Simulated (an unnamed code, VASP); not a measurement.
# One calculation of Zr2Si4GePd, two programs

```
Zr Si Ge Pd
1.0
     0.00000    5.37205    5.37205
     5.37205    0.00000    5.37205
     5.37205    5.37205    0.00000
Zr Si Ge Pd
2 4 1 1
Direct
  0.25000 0.25000 0.25000
  0.00000 0.00000 0.00000
  0.37950 0.37950 0.37950
  0.37950 0.37950 0.86151
  0.37950 0.86151 0.37950
  0.86151 0.37950 0.37950
  0.50000 0.50000 0.50000
  0.75000 0.75000 0.75000
```

Alike in both runs: functional PBE; k mesh 4 × 4 × 4; occupations gaussian, width 0.2 eV; no spin polarisation.

The unnamed code relaxed the structure, and its values are those at the end. VASP's run is a single point on that final structure, the one shown.

```csv
,VASP,unnamed code
version,VASP 6.6.1,unnamed code
potentials or method,"VASP PAW PBE potentials, release 64 (Zr_sv, Si, Ge_d, Pd)","scalar-relativistic, plane waves, PAW"
plane-wave cutoff (eV),500,420
valence electrons in the cell,64,72
```

VASP gave:

```
gap on the k mesh at the Fermi level (eV) : none
pressure (GPa)                            : -0.1
rms of the force components (eV/Å)        : 0.004
```

Q: Which values does the unnamed code return?

A: gap on the k mesh at the Fermi level (eV): none; pressure (GPa): 0.0; rms of the force components (eV/Å): 0.017.

A gap of «none» marks a metal or a gap that the smearing closes. VASP's potentials hold 64 valence electrons a cell and the unnamed code's 72, so a difference there can come from the potentials and not from the codes.

Run times:

- unnamed code: 61 s of wall time on 1 thread of an Intel Xeon Platinum 8488C (Sapphire Rapids), started by `dft run input.yaml --threads 1 --pin off --max-ram 2560MiB --backend cpu --events-out ev --progress --plain --runs-dir out`.

Each run was timed once on a shared host, so it is rough. The unnamed code's time covers its whole relaxation, of 12 steps. The unnamed code was a development build. These times show the scale of the cost.
